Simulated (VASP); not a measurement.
# Ga: electric field gradients with PBEsol

Ga:

```
Ga
1.0
    -1.40400    1.40400    2.18442
     1.40400   -1.40400    2.18442
     1.40400    1.40400   -2.18442
Ga
1
Direct
  0.00000 0.00000 0.00000
```

This cell differs from its parent crystal: zz strain of -2 %.

| Item | Value |
| --- | --- |
| Program | VASP 6.6.1 |
| Task | electric field gradients |
| Functional | PBEsol |
| Potentials or basis | VASP PAW PBE potentials, release 64 (Ga_d) |
| Cutoff | 400 eV |
| k mesh | 16 × 16 × 16 |
| Occupations | fermi-dirac, width 0.03 eV |
| Spin | no spin polarisation |
| Dipole correction | no |
| Further INCAR settings | ALGO = Normal; EDIFF = 1e-08; NBANDS = 12 |

| Item | Value |
| --- | --- |
| Pressure | 1.3 GPa |
| Band gap on the k mesh | zero (an odd number of electrons rules out a gap without spin polarisation) |
| Largest electric field gradient by atom | Ga +17.0 V/Å² |

Stress tensor (GPa, compression positive):
```
1.28 0.00 0.00
0.00 1.28 0.00
0.00 0.00 1.36
```

Levels at points of the mesh, in eV from the Fermi level:
```
           k point  band 3  band 4  band 5  band 6  band 7  band 8  band 9  band 10
(0.00, 0.00, 0.00)  -14.91  -14.86  -14.74  -11.80   13.21   13.21   13.31    16.47
(0.50, 0.00, 0.00)  -14.90  -14.69  -14.65   -5.02   -4.43    9.20   11.83    13.39
(0.50, 0.50, 0.00)  -14.69  -14.68  -14.58   -2.45   -1.46    4.34    5.08     8.33
(0.50, 0.50, 0.50)  -14.67  -14.65  -14.65   -3.66   -3.57    6.36    6.36     9.66
```

Electric field gradients, principal values (V/Å²):
| atom | least | middle | greatest (by size) |
| --- | --- | --- | --- |
| 1 Ga | -8.505 | -8.512 | 17.017 |

Run time: 86 s on 1 thread of Intel Xeon 8481C, on a shared host, peak memory 0.16 GiB.

Caveat: the cell differs from its parent crystal (zz strain of -2 %); without QUAD_EFG the Cq values of the log hold for a quadrupole moment of 1 mb, not for the nuclei; the PAW data sets were made with another functional, which shifts forces and pressure a little.
